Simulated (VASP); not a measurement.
**Si8Ni8O (a cell with a defect): single point with PBE**

Si8Ni8O (a cell with a defect):

```
Si Ni O
1.0
     0.00000    3.39706    5.59850
     5.13841    0.00000    5.59850
     5.13841    3.39706    0.00000
Si Ni O
8 8 1
Cartesian
  4.1762 2.4649 3.1931
  9.3833 5.9152 8.9378
  1.0324 0.9979 2.4245
  6.0547 4.3326 7.9183
  6.8632 2.4876 5.1142
  1.5973 2.6122 5.0861
  8.5766 4.3565 6.0713
  3.2775 4.2447 6.0907
  2.6462 0.8619 3.9184
  7.8077 4.2343 9.4419
  2.4940 2.6584 1.7260
  7.6516 5.9771 7.3860
  5.1777 0.8953 4.5230
  5.2543 3.9652 4.3579
  5.1203 2.4333 6.7428
  5.1578 6.4049 6.7642
  4.9323 4.5430 6.1526
```

- Program: VASP 6.6.1
- Task: single point
- Functional: PBE
- Potentials or basis: VASP PAW PBE potentials, release 64 (Si, Ni, O)
- Cutoff: 520 eV
- k mesh: 4 × 4 × 4
- Occupations: methfessel-paxton, width 0.1 eV
- Spin: no spin polarisation

```json
{
 "Pressure": "10.9 GPa",
 "Largest force": "0.897 eV/Å",
 "Band gap on the k mesh": "zero (bands 59 and 60 overlap by 0.39 eV)"
}
```

Forces on the atoms (eV/Å):
```
Si   0.021  0.211  0.089
Si   0.078  0.032 -0.015
Si   0.060 -0.127 -0.128
Si  -0.051  0.035 -0.053
Si  -0.030  0.111 -0.031
Si   0.104  0.038 -0.151
Si   0.067 -0.067 -0.061
Si  -0.351  0.008  0.036
Ni   0.065  0.045 -0.077
Ni   0.039  0.124 -0.032
Ni  -0.047  0.077  0.040
Ni   0.024 -0.100 -0.027
Ni   0.003  0.016 -0.053
Ni   0.109  0.383 -0.004
Ni   0.032 -0.079 -0.020
Ni   0.061 -0.150 -0.189
O   -0.184 -0.558  0.677
```

Stress tensor (GPa, compression positive):
```
 8.72  1.44  0.03
 1.44 11.94  2.28
 0.03  2.28 12.04
```

Levels at points of the mesh, in eV from the Fermi level:
| k point | band 56 | band 57 | band 58 | band 59 | band 60 | band 61 | band 62 | band 63 |
| --- | --- | --- | --- | --- | --- | --- | --- | --- |
| (0.00, 0.00, 0.00) | -1.14 | -0.83 | -0.73 | -0.31 | 0.24 | 0.88 | 1.42 | 2.25 |
| (0.50, 0.00, 0.00) | -1.05 | -0.88 | -0.59 | -0.28 | -0.03 | 0.36 | 0.65 | 0.90 |
| (0.00, 0.00, 0.50) | -1.06 | -0.86 | -0.50 | -0.28 | -0.15 | 0.42 | 0.57 | 0.74 |
| (0.50, 0.50, 0.50) | -1.00 | -0.85 | -0.69 | -0.37 | -0.13 | 0.34 | 0.69 | 1.12 |
| (0.00, 0.50, 0.00) | -1.04 | -0.87 | -0.57 | -0.23 | -0.10 | 0.31 | 0.63 | 0.93 |
| (0.50, 0.50, 0.00) | -1.15 | -0.78 | -0.35 | -0.11 | 0.20 | 0.24 | 0.60 | 0.74 |
| (0.50, 0.00, 0.50) | -0.76 | -0.70 | -0.50 | -0.21 | 0.23 | 0.80 | 1.16 | 1.62 |
| (0.00, 0.50, 0.50) | -1.11 | -0.65 | -0.42 | 0.11 | 0.34 | 0.60 | 1.07 | 1.19 |

Run time: 41 min on 1 thread of Intel Xeon 8259CL, with other jobs on the host, peak memory 0.61 GiB.

Caveat: the run has no spin polarisation. With open d or f shells a metallic result of PBE can be an artefact of self-interaction; +U or a hybrid may open a gap.
